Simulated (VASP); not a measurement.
Write the native input for VASP 6.6.1 that does the following.

* Task: single point
* Functional: PBE
* Potentials or basis: VASP PAW PBE potentials, release 64 (Mg_sv, O)
* Cutoff: 840 eV
* k mesh: 8 × 8 × 8
* Occupations: fermi-dirac, width 0.0005 eV
* Spin: no spin polarisation
* Dipole correction: no
* Further INCAR settings: ALGO = Normal; EDIFF = 1e-06; NBANDS = 15

The structure of MgO lies in POSCAR:

```
MgO
1.0
    0.0000000000      2.1782000000      2.1782000000
    2.1782000000      0.0000000000      2.1782000000
    2.1782000000      2.1782000000      0.0000000000
Mg O
1 1
Direct
    0.0000000000      0.0000000000      0.0000000000
    0.5000000000      0.5000000000      0.5000000000
```

One way to write it, as run:

INCAR

```
SYSTEM = MgO
PREC = Accurate
ENCUT = 840
EDIFF = 1E-6
ISMEAR = -1
SIGMA = 5E-4
LREAL = .FALSE.
LASPH = .TRUE.
NELM = 120
ALGO = Normal
ISIF = 2
LWAVE = .FALSE.
LCHARG = .TRUE.
GGA = PE
LELF = .TRUE.
LVHAR = .TRUE.
NBANDS = 15
GGA_COMPAT = .FALSE.
```

KPOINTS

```
regular mesh
0
G
  8 8 8
  0 0 0
```

Potentials or basis: VASP PAW PBE potentials, release 64 (Mg_sv, O).

Launch:

```console
$ cat potpaw_PBE.64/Mg_sv/POTCAR potpaw_PBE.64/O/POTCAR > POTCAR
$ mpirun -np 1 vasp_std > vasp.out
```

Results of the run:

* Pressure: -9.3 GPa
* Band gap on the k mesh: 3.82 eV

Caveat: the cell stands under tension.

Wall time 16 s on 1 thread of AMD EPYC 7R13 Processor (Zen 3), with other jobs on the host, peak memory 0.14 GiB.
